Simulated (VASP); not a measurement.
## CaF2: single point with PBEsol

CaF2:

```
Ca F
1.0
     0.00000    2.71022    2.71022
     2.71022    0.00000    2.71022
     2.71022    2.71022    0.00000
Ca F
1 2
Direct
  0.00000 0.00000 0.00000
  0.25000 0.25000 0.25000
  0.75000 0.75000 0.75000
```

| Quantity | Value |
| --- | --- |
| Program | VASP 6.6.1 |
| Task | single point |
| Functional | PBEsol |
| Potentials or basis | VASP PAW PBE potentials, release 64 (Ca_sv, F) |
| Cutoff | 600 eV |
| k mesh | 8 × 8 × 8 |
| Occupations | gaussian, width 0.05 eV |
| Spin | no spin polarisation |
| Dipole correction | no |
| Further INCAR settings | ALGO = Normal; EDIFF = 1e-06; NBANDS = 19 |

```yaml
Pressure: 0.3 GPa
Band_gap_on_the_k_mesh: 7.23 eV (least direct gap 7.49 eV)
```

Levels at points of the mesh, in eV from the valence-band top:
| k point | band 10 | band 11 | band 12 | band 13 | band 14 | band 15 |
| --- | --- | --- | --- | --- | --- | --- |
| (0.00, 0.00, 0.00) | -0.26 | -0.26 | -0.26 | 7.23 | 9.21 | 9.21 |
| (0.50, 0.00, 0.00) | -1.29 | -0.86 | -0.86 | 9.45 | 9.45 | 9.85 |
| (0.50, 0.50, 0.00) | -0.39 | -0.39 | 0.00 | 8.08 | 9.60 | 10.20 |

Run time: 12 s on 1 thread of Intel(R) Xeon(R) Platinum 8488C (Sapphire Rapids), with other jobs on the host, peak memory 0.19 GiB.

Caveat: the PAW data sets were made with another functional, which shifts forces and pressure a little. A k mesh can miss the band edges.
